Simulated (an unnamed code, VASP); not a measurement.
# Two plane-wave programs on CsBr

```xyz
2
Lattice="4.2628 0.0000 0.0000 0.0000 4.3194 0.0000 0.0000 0.0000 4.3194" Properties=species:S:1:pos:R:3 pbc="T T T"
Cs    0.0000    0.0000    0.0000
Br    2.1314    2.1597    2.1597
```

Change from the starting cell: uniaxial_x strain -1.3%.

Alike in both runs: task single point; functional HSE06; k mesh 4 × 4 × 4; no spin polarisation.

|  | VASP | unnamed code |
| --- | --- | --- |
| version | VASP 6.6.1 | unnamed code |
| potentials or method | VASP PAW PBE potentials, release 64 (Cs_sv, Br) | plane waves, PAW |
| plane-wave cutoff (eV) | 520 | 420 |
| occupations | gaussian, width 0.01 eV | fixed |
| valence electrons in the cell | 16 | 16 |

|  | VASP | unnamed code | unnamed code less VASP |
| --- | --- | --- | --- |
| gap on the k mesh at the Fermi level (eV) | 5.62 | 5.63 | +0.013 |
| pressure (GPa) | 0.6 | 0.6 | 0.00 |
| traceless stress, the component that is largest in VASP (GPa) | 0.21 | 0.21 | -0.001 |

The unnamed code's warnings: stress exchange threshold loose, stress scf threshold loose.

Spin-orbit coupling is off throughout.

Time and hardware:

|  | VASP | unnamed code |
| --- | --- | --- |
| wall time | not given | 67 s |
| run on | 1 core | 4 threads |
| processor | Intel Xeon Platinum 8259CL (Skylake/Cascade Lake) | not recorded |
| launch command | `mpirun -np 1 vasp_std > vasp.out` | `dft run input.yaml --threads 4 --pin off --max-ram 3686MiB --backend cpu --events-out ev --progress --plain --runs-dir out` |

Each time is that of a single run on a shared host, so it is rough. A run may also have computed things that aren't shown. The unnamed code was a development build. These times show the scale of the cost.
